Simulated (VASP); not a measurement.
# Co2CuSe4 (Fd-3m) in VASP: single point with r2SCAN

Aim: the single point of Co2CuSe4 with r2SCAN.

All numbers are computed with VASP 6.6.1; they aren't measurements. Logs are shortened: lines on timing, memory, paths and dates and some standing lists are left out, and cuts for length are marked.

### 1 The cell of the first run

It takes space group Fd-3m (No. 227, cubic). The conventional cell has a = 10.100 Å, b = 10.100 Å, c = 10.100 Å, α = 90.00°, β = 90.00°, γ = 90.00°. Within 3.1 Å of Cu (site symmetry -43m) lie 4 Se at 2.31 Å. Within 3.2 Å of Co (site symmetry -3m) lie 6 Se at 2.46 Å. Within 3.1 Å of Se (site symmetry 3m) lie 1 Cu at 2.31 Å and 3 Co at 2.46 Å.

### 2 Single point, r2SCAN

Input file POSCAR:

```
Co2CuSe4
1.0
    0.0000000000      5.0501790000      5.0501790000
    5.0501790000      0.0000000000      5.0501790000
    5.0501790000      5.0501790000      0.0000000000
Cu Co Se
2 4 8
Direct
    0.1250000000      0.1250000000      0.1250000000
    0.8750000000      0.8750000000      0.8750000000
    0.5000000000      0.5000000000      0.5000000000
    0.0000000000      0.5000000000      0.5000000000
    0.5000000000      0.5000000000      0.0000000000
    0.5000000000      0.0000000000      0.5000000000
    0.2570000000      0.2570000000      0.2570000000
    0.2710000000      0.7430000000      0.7430000000
    0.2570000000      0.2570000000      0.7290000000
    0.7430000000      0.2710000000      0.7430000000
    0.7290000000      0.2570000000      0.2570000000
    0.7430000000      0.7430000000      0.7430000000
    0.2570000000      0.7290000000      0.2570000000
    0.7430000000      0.7430000000      0.2710000000
```

Input file INCAR.step1:

```
  ALGO = Normal
  EDIFF = 1E-4
  ENCUT = 520
  GGA = PE
  ISMEAR = -1
  LASPH = T
  LCHARG = F
  LREAL = F
  LWAVE = T
  NBANDS = 66
  NELM = 60
  PREC = Accurate
  SIGMA = 0.1
```

Input file INCAR.step2:

```
  ALGO = Normal
  EDIFF = 1E-7
  ENCUT = 520
  ISIF = 2
  ISMEAR = -1
  ISTART = 1
  LASPH = T
  LCHARG = T
  LELF = T
  LMIXTAU = T
  LREAL = F
  LVHAR = T
  LWAVE = F
  METAGGA = R2SCAN
  NBANDS = 66
  NELM = 60
  PREC = Accurate
  SIGMA = 0.1
```

Input file KPOINTS:

```
k-points
0
Gamma
  6 6 6
```

Potentials or basis: VASP PAW PBE potentials, release 64 (Cu, Co, Se).

Launch:

```
$ cat potpaw_PBE.64/Cu/POTCAR potpaw_PBE.64/Co/POTCAR potpaw_PBE.64/Se/POTCAR > POTCAR
$ cp INCAR.step1 INCAR
$ mpirun -np 1 vasp_std > vasp.out
$ cp INCAR.step2 INCAR
$ mpirun -np 1 vasp_std > vasp.out
```

OUTCAR:

```text
EDIFF = 1E-7
   ENCUT = 520
   ISIF = 2
   ISMEAR = -1
   ISTART = 1
   LASPH = T
   LREAL = F
   METAGGA = R2SCAN
   NELM = 60
   PREC = Accurate

 ion  position               nearest neighbor table
   1  0.125  0.125  0.125-   7 2.31   9 2.31  11 2.31  13 2.31
   2  0.875  0.875  0.875-  12 2.31  10 2.31   8 2.31  14 2.31
   3  0.500  0.500  0.500-   8 2.46   9 2.46  10 2.46  11 2.46  13 2.46  14 2.46
   4  0.000  0.500  0.500-   9 2.46  10 2.46  13 2.46  14 2.46   7 2.46  12 2.46
   5  0.500  0.500  0.000-   8 2.46  10 2.46  11 2.46  13 2.46  12 2.46   7 2.46
   6  0.500  0.000  0.500-   8 2.46   9 2.46  11 2.46  14 2.46  12 2.46   7 2.46
   7  0.257  0.257  0.257-   1 2.31   5 2.46   4 2.46   6 2.46
   8  0.271  0.743  0.743-   2 2.31   5 2.46   6 2.46   3 2.46
   9  0.257  0.257  0.729-   1 2.31   4 2.46   6 2.46   3 2.46
  10  0.743  0.271  0.743-   2 2.31   4 2.46   5 2.46   3 2.46
  11  0.729  0.257  0.257-   1 2.31   5 2.46   6 2.46   3 2.46
  12  0.743  0.743  0.743-   2 2.31   5 2.46   4 2.46   6 2.46
  13  0.257  0.729  0.257-   1 2.31   4 2.46   5 2.46   3 2.46
  14  0.743  0.743  0.271-   2 2.31   4 2.46   6 2.46   3 2.46

  LATTYP: Found a face centered cubic cell.
 ALAT       =    10.1003580000

  Lattice vectors:

 A1 = (   0.0000000000,   5.0501790000,   5.0501790000)
 A2 = (   5.0501790000,   0.0000000000,   5.0501790000)
 A3 = (   5.0501790000,   5.0501790000,   0.0000000000)

Analysis of symmetry for initial positions (statically):
=====================================================================
 Subroutine PRICEL returns:
 Original cell was already a primitive cell.

 Routine SETGRP: Setting up the symmetry group for a
 face centered cubic supercell.

 Subroutine GETGRP returns: Found 48 space group operations
 (whereof 12 operations were pure point group operations)
 out of a pool of 48 trial point group operations.

The static configuration has the point symmetry D_3d.
 The point group associated with its full space group is O_h .

Analysis of symmetry for dynamics (positions and initial velocities):
=====================================================================
 Subroutine PRICEL returns:
 Original cell was already a primitive cell.

 Routine SETGRP: Setting up the symmetry group for a
 face centered cubic supercell.

 Subroutine GETGRP returns: Found 48 space group operations
 (whereof 12 operations were pure point group operations)
 out of a pool of 48 trial point group operations.

The dynamic configuration has the point symmetry D_3d.
 The point group associated with its full space group is O_h .

 Subroutine INISYM returns: Found 48 space group operations
 (whereof 12 operations are pure point group operations),
 and found     1 'primitive' translations

----------------------------------------------------------------------------------------

                                     Primitive cell

  volume of cell :     257.6026

  direct lattice vectors                    reciprocal lattice vectors
     0.000000000  5.050179000  5.050179000    -0.099006392  0.099006392  0.099006392
     5.050179000  0.000000000  5.050179000     0.099006392 -0.099006392  0.099006392
     5.050179000  5.050179000  0.000000000     0.099006392  0.099006392 -0.099006392

  length of vectors
     7.142031634  7.142031634  7.142031634     0.171484101  0.171484101  0.171484101

  position of ions in fractional coordinates (direct lattice)
     0.125000000  0.125000000  0.125000000
     0.875000000  0.875000000  0.875000000
     0.500000000  0.500000000  0.500000000
     0.000000000  0.500000000  0.500000000
     0.500000000  0.500000000  0.000000000
     0.500000000  0.000000000  0.500000000
     0.257000000  0.257000000  0.257000000
     0.271000000  0.743000000  0.743000000
     0.257000000  0.257000000  0.729000000
     0.743000000  0.271000000  0.743000000
     0.729000000  0.257000000  0.257000000
     0.743000000  0.743000000  0.743000000
     0.257000000  0.729000000  0.257000000
     0.743000000  0.743000000  0.271000000

  ion indices of the primitive-cell ions
   primitive index   ion index
                 1           1
                 2           2
                 3           3
                 4           4
                 5           5
                 6           6
                 7           7
                 8           8
                 9           9
                10          10
                11          11
                12          12
                13          13
                14          14

----------------------------------------------------------------------------------------

 KPOINTS: k-points

Automatic generation of k-mesh.
 Grid dimensions read from file:
 generate k-points for:    6    6    6

 Generating k-lattice:

  Cartesian coordinates                     Fractional coordinates (reciprocal lattice)
    -0.016501065  0.016501065  0.016501065     0.166666667  0.000000000  0.000000000
     0.016501065 -0.016501065  0.016501065     0.000000000  0.166666667  0.000000000
     0.016501065  0.016501065 -0.016501065     0.000000000  0.000000000  0.166666667

  Length of vectors
     0.028580683  0.028580683  0.028580683

  Shift w.r.t. Gamma in fractional coordinates (k-lattice)
     0.000000000  0.000000000  0.000000000

 Subroutine IBZKPT returns following result:
 ===========================================

 Found     16 irreducible k-points:

 Following reciprocal coordinates:
            Coordinates               Weight
  0.000000  0.000000  0.000000      1.000000
  0.166667  0.000000  0.000000      8.000000
  0.333333  0.000000  0.000000      8.000000
  0.500000  0.000000  0.000000      4.000000
  0.166667  0.166667  0.000000      6.000000
  0.333333  0.166667  0.000000     24.000000
[... 8 lines left out ...]
 -0.333333  0.333333  0.166667     24.000000
 -0.333333  0.500000  0.166667     12.000000
   k-points           NKPTS =     16   k-points in BZ     NKDIM =     16   number of bands    NBANDS=     66
   number of dos      NEDOS =    301   number of ions     NIONS =     14
   total plane-waves  NPLWV = 157464
   dimension x,y,z NGX =    54 NGY =   54 NGZ =   54
   dimension x,y,z NGXF=   108 NGYF=  108 NGZF=  108
   ions per type =               2   4   8
   NGX,Y,Z   is equivalent  to a cutoff of  12.57, 12.57, 12.57 a.u.
   NGXF,Y,Z  is equivalent  to a cutoff of  25.14, 25.14, 25.14 a.u.
 SYSTEM =  unknown system
   PREC   = accura    normal or accurate (medium, high low for compatibility)
   ISTART =      1    job   : 0-new  1-cont  2-samecut
   ICHARG =      0    charge: 1-file 2-atom 10-const
   ISPIN  =      1    spin polarized calculation?
   LNONCOLLINEAR =      F non collinear calculations
   LSORBIT =      F    spin-orbit coupling
   LASPH  =      T    aspherical Exc in radial PAW
   ENCUT  =  520.0 eV  38.22 Ry    6.18 a.u.  13.28 13.28 13.28*2*pi/ulx,y,z
   NELM   =     60;   NELMIN=  2; NELMDL=  0     # of ELM steps
   EDIFF  = 0.1E-06   stopping-criterion for ELM
   LREAL  =      F    real-space projection
   EDIFFG = 0.1E-05   stopping-criterion for IOM
   NSW    =      0    number of steps for IOM
   IBRION =     -1    ionic relax: 0-MD 1-quasi-New 2-CG
   NFREE  =      0    steps in history (QN), initial steepest desc. (CG)
   ISIF   =      2    stress and relaxation
   ISYM   =      2    0-nonsym 1-usesym 2-fastsym
   POTIM  = 0.5000    time-step for ionic-motion
   TEBEG  =    0.0;   TEEND  =   0.0 temperature during run
   PSTRESS=    0.0 pullay stress
   NELECT =     106.0000    total number of electrons
   NUPDOWN=      -1.0000    fix difference up-down
   EMIN   =  10.00;   EMAX   =-10.00  energy-range for DOS
   EFERMI =   0.00;   METHOD = LEGACY
   ISMEAR =    -1;   SIGMA  =   0.10  broadening in eV -4-tet -1-fermi 0-gaus
   EFERMI_NEDOS =   21; number of points for ismear=-14 and -15
   IALGO  =     38    algorithm
   IMIX   =      4    mixing-type and parameters
     AMIX     =   0.40;   BMIX     =  1.00
     AMIX_MAG =   1.60;   BMIX_MAG =  1.00
  volume/ion in A,a.u.               =      18.40       124.17
  Fermi-wavevector in a.u.,A,eV,Ry     =   1.217662  2.301047 20.173362  1.482700
  Thomas-Fermi vector in A             =   2.352975
   LORBIT       =      0    0 simple, 1 ext, 2 COOP (PROOUT), +10 PAW based schemes
   METAGGA = R2SCAN    functional components
   LHFCALC =     F    Hartree Fock is set to
   AEXX    =    0.0000 exact exchange contribution
   IVDW    =     0    specifies the selected vdW correction
   LEPSILON=     F    determine dielectric tensor
   LRPA    =     F    only Hartree local field effects (RPA)
 non-spin polarized calculation
  energy-cutoff  :      520.00
  volume of cell :      257.60
 maximum number of plane-waves:      6967
 NGX is ok and might be reduce to    54
   NGX = 27   NGY = 27   NGZ = 27

 number of electron     106.0000032 magnetization

 Free energy of the ion-electron system (eV)
  ---------------------------------------------------
  ext. energy  EPLUGINS =         0.00000000
  ---------------------------------------------------
  free energy    TOTEN  =      -193.58073385 eV

  energy without entropy =     -193.37864747  energy(sigma->0) =     -193.47969066

 E-fermi :   4.9077     XC(G=0): -11.0842

 val. band max:        4.8529322142   @ k =   0.1667   0.1667   0.0000
 cond. band min:       4.9802915519   @ k =   0.1667   0.0000   0.0000
 fundamental gap:      0.1273593377
 Fermi energy:         4.9077075940

 k-point     1 :       0.0000    0.0000    0.0000
  band No.  band energies     occupation
      1     -10.2669      2.00000
      2      -8.7588      2.00000
      3      -8.5223      2.00000
      4      -8.5223      2.00000
      5      -8.5223      2.00000
      6      -8.2258      2.00000
[... 57 lines left out ...]
     64       8.7831      0.00000
     65       8.7831      0.00000

 k-point     2 :       0.1667    0.0000    0.0000
  band No.  band energies     occupation
      1     -10.1876      2.00000
      2      -8.8181      2.00000
      3      -8.5993      2.00000
      4      -8.5084      2.00000
      5      -8.5083      2.00000
      6      -8.2485      2.00000
[... 57 lines left out ...]
     64       9.1097      0.00000
     65       9.1097      0.00000

 k-point     3 :       0.3333    0.0000    0.0000
  band No.  band energies     occupation
      1      -9.9655      2.00000
      2      -9.1213      2.00000
      3      -8.5965      2.00000
      4      -8.4695      2.00000
      5      -8.4695      2.00000
      6      -8.3219      2.00000
[... 873 lines left out ...]
     64      10.9252      0.00000
     65      11.5013      0.00000

 k-point    16 :      -0.3333    0.5000    0.1667
  band No.  band energies     occupation
      1      -9.3897      2.00000
      2      -9.3897      2.00000
      3      -8.9027      2.00000
      4      -8.9027      2.00000
      5      -8.3914      2.00000
      6      -8.3914      2.00000
[... 57 lines left out ...]
     64      11.3936      0.00000
     65      11.6811      0.00000
 [bands above 65 left out]

------------------------ aborting loop because EDIFF is reached ----------------------------------------

  FORCE on cell =-STRESS in cart. coord.  units (eV):
  Direction    XX          YY          ZZ          XY          YZ          ZX
  --------------------------------------------------------------------------------------
  -------------------------------------------------------------------------------------
  Total       -8.3949742     -8.3949742     -8.3949742      0.0000000      0.0000000      0.0000000
  in kB      -52.2131190    -52.2131190    -52.2131190      0.0000000      0.0000000      0.0000000
  external PRESSURE =     -52.2131190 kB  Pullay stress =       0.0000000 kB

 VOLUME and BASIS-vectors are now :
 -----------------------------------------------------------------------------
  energy-cutoff  :      520.00
  volume of cell :      257.60
      direct lattice vectors                 reciprocal lattice vectors
     0.000000000  5.050179000  5.050179000    -0.099006392  0.099006392  0.099006392
     5.050179000  0.000000000  5.050179000     0.099006392 -0.099006392  0.099006392
     5.050179000  5.050179000  0.000000000     0.099006392  0.099006392 -0.099006392

 POSITION                                       TOTAL-FORCE (eV/Angst)
 -----------------------------------------------------------------------------------
      1.26254      1.26254      1.26254         0.000000     -0.000000     -0.000000
      8.83781      8.83781      8.83781         0.000000      0.000000     -0.000000
      5.05018      5.05018      5.05018         0.000000     -0.000000     -0.000000
      5.05018      2.52509      2.52509         0.000000     -0.000000     -0.000000
      2.52509      2.52509      5.05018         0.000000      0.000000     -0.000000
      2.52509      5.05018      2.52509         0.000000     -0.000000     -0.000000
      2.59579      2.59579      2.59579         0.898666      0.898666      0.898666
      7.50457      5.12088      5.12088        -0.898666      0.898666      0.898666
      4.97948      4.97948      2.59579        -0.898666     -0.898666      0.898666
      5.12088      7.50457      5.12088         0.898666     -0.898666      0.898666
      2.59579      4.97948      4.97948         0.898666     -0.898666     -0.898666
      7.50457      7.50457      7.50457        -0.898666     -0.898666     -0.898666
      4.97948      2.59579      4.97948        -0.898666      0.898666     -0.898666
      5.12088      5.12088      7.50457         0.898666      0.898666     -0.898666
 -----------------------------------------------------------------------------------
    total drift:                                0.000000      0.000000      0.000000

  FREE ENERGIE OF THE ION-ELECTRON SYSTEM (eV)
  ---------------------------------------------------
  free  energy   TOTEN  =      -193.5807338483 eV

  energy  without entropy=     -193.3786474720  energy(sigma->0) =     -193.47969066
```

It took 22 min on 1 thread of Intel Xeon Platinum 8559C (Emerald Rapids), shared host; peak memory 0.54 GiB.

What came out:

| Property | Result |
| --- | --- |
| Free energy | -193.5807 eV |
| Pressure | -5.2 GPa |
| Largest force | 1.557 eV/Å |
| Band gap on the k mesh | zero (bands 53 and 54 overlap by 0.75 eV) |

Forces in eV/Å, atoms in the order of the input:
```
Cu   0.000  0.000  0.000
Cu   0.000  0.000  0.000
Co   0.000  0.000  0.000
Co   0.000  0.000  0.000
Co   0.000  0.000  0.000
Co   0.000  0.000  0.000
Se   0.899  0.899  0.899
Se  -0.899  0.899  0.899
Se  -0.899 -0.899  0.899
Se   0.899 -0.899  0.899
Se   0.899 -0.899 -0.899
Se  -0.899 -0.899 -0.899
Se  -0.899  0.899 -0.899
Se   0.899  0.899 -0.899
```

Caveat: the cell stands under tension; the PAW data sets were made with another functional, which shifts forces and pressure a little; the run has no spin polarisation. With open d or f shells a metallic result of r2SCAN can be an artefact of self-interaction; +U or a hybrid may open a gap.

The gap in the log of VASP goes by the Fermi energy; the results here count the filled bands.